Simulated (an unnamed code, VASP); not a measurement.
## Mg2C in VASP and in the unnamed code

INCAR

```
SYSTEM = Mg2C
PREC = Accurate
ENCUT = 600
EDIFF = 1E-6
ISMEAR = 0
SIGMA = 0.1
LREAL = .False.
LASPH = .True.
NELM = 80
ALGO = Normal
ISIF = 3
LWAVE = .False.
LCHARG = .False.
GGA = PE
IBRION = 2
NSW = 100
EDIFFG = -0.01
```

Contents of KPOINTS:

```
Automatic mesh
0
Gamma
  14 14 12
  0 0 0
```

The input POSCAR:

```
Mg2C
1.0
    3.1750404167      0.0000000000      0.0000000000
    0.0000000000      3.4504726425      0.0000000000
    0.0000000000      0.0000000000      4.2934057785
Mg C
2 1
Direct
    0.5000000000      0.0000000000      0.0000000000
    0.0000000000      0.5000000000      0.5000000000
    0.5000000000      0.0000000000      0.5000000000
```

Input for the unnamed code:

```yaml
crystal:
  lattice:
    - [3.1750404167, 0.0, 0.0]
    - [0.0, 3.4504726425, 0.0]
    - [0.0, 0.0, 4.2934057785]
  atoms:
    - { symbol: Mg, position: [0.5, 0.0, 0.0] }
    - { symbol: Mg, position: [0.0, 0.5, 0.5] }
    - { symbol: C, position: [0.5, 0.0, 0.5] }
basis:
  ecutwfc: 420
kpoints:
  mp_grid: { grid: [14, 14, 12] }
hamiltonian:
  xc: pbe
scf:
  occupations: { method: gaussian, width: 0.1 }
output:
  forces: true
  stress: true
  eigenvalues: true
  write_density: true
  write_potential: true
  elf: true
  volumetric_format: npy
relax:
  adjacent_minimum: "off"
  f_tol: 0.01
  max_steps: 80
  cell: { stress_tol: 0.05 }
```

Change from the starting cell: the structure that the rattled cell fell into.

Alike in both runs: task relaxation of cell and atoms; functional PBE; k mesh 14 × 14 × 12; occupations gaussian, width 0.1 eV; no spin polarisation.

|  | VASP | unnamed code |
| --- | --- | --- |
| version | VASP 6.6.1 | unnamed code |
| potentials or method | VASP PAW PBE potentials, release 64 (Mg, C) | scalar-relativistic, plane waves, PAW |
| plane-wave cutoff (eV) | 600 | 420 |
| valence electrons in the cell | 8 | 24 |

The unnamed code gave:

```
gap on the k mesh at the Fermi level, each at its own relaxed structure (eV)  : none
relaxed volume (Å³/atom)                                                      : 15.64
relaxed length of the cell vector where the two differ most in proportion (Å) : 3.112
```

Q: Which values does VASP return?

A: gap on the k mesh at the Fermi level, each at its own relaxed structure (eV): none; relaxed volume (Å³/atom): 15.59; relaxed length of the cell vector where the two differ most in proportion (Å): 3.105.

A gap of «none» marks a metal or a gap that the smearing closes. VASP's potentials hold 8 valence electrons a cell and the unnamed code's 24, so a difference there can come from the potentials and not from the codes.

Run times:

|  | VASP | unnamed code |
| --- | --- | --- |
| wall time | not given | 38 s |
| run on | 1 core | 1 thread |
| processor | AMD EPYC 9R45 (Zen 5) | Intel Xeon Platinum 8581C (Emerald Rapids) |
| launch command | `mpirun -np 1 vasp_std > vasp.out` | `dft run input.yaml --threads 1 --pin off --max-ram 2048MiB --backend cpu --events-out ev --progress --plain --runs-dir out` |

Each time is that of a single run on a shared host, so it is rough. The unnamed code's time covers its whole relaxation, of 4 steps. The unnamed code was a development build.
